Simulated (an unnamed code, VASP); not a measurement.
## BiTe: VASP beside the unnamed code

```xyz
2
Lattice="0.0000 3.2451 3.1972 3.2451 0.0000 3.1972 3.2451 3.2451 0.0000" Properties=species:S:1:pos:R:3 pbc="T T T"
Bi    0.0000    0.0000    0.0000
Te    3.2451    3.2451    3.1972
```

Change from the starting cell: strain +0.015 along x and y, +0.000 along z, atoms carried along.

Alike in both runs: task single point; functional PBEsol; k mesh 16 × 16 × 16; occupations gaussian, width 0.15 eV; no spin polarisation.

|  | VASP | unnamed code |
| --- | --- | --- |
| version | VASP 6.6.1 | unnamed code |
| potentials or method | VASP PAW PBE potentials, release 64 (Bi_d, Te) | scalar-relativistic, plane waves, PAW |
| plane-wave cutoff (eV) | 500 | 420 |
| valence electrons in the cell | 21 | 31 |

|  | VASP | unnamed code | unnamed code less VASP |
| --- | --- | --- | --- |
| gap on the k mesh at the Fermi level (eV) | none | none | - |
| pressure (GPa) | -1.4 | -1.4 | +0.02 |
| traceless stress, the component that is largest in VASP (GPa) | 0.80 | 0.80 | -0.002 |

VASP's potentials were made for PBE, not for PBEsol. A gap of «none» marks a metal or a gap that the smearing closes. VASP's potentials hold 21 valence electrons a cell and the unnamed code's 31, so a difference there can come from the potentials and not from the codes.

Spin-orbit coupling is off throughout.

Time and hardware:

|  | VASP | unnamed code |
| --- | --- | --- |
| wall time | not given | 8.9 s |
| run on | 1 core | 2 threads |
| processor | AMD EPYC 9R45 (Zen 5) | Intel Xeon 6975P-C (Granite Rapids) |
| launch command | `mpirun -np 1 vasp_std > vasp.out` | `dft run input.yaml --threads 2 --pin off --max-ram 5120MiB --backend cpu --events-out ev --progress --plain --runs-dir out` |

Each run was timed once on a host shared with other jobs, which can slow it. A time includes anything else that the run computed. The unnamed code was a development build.
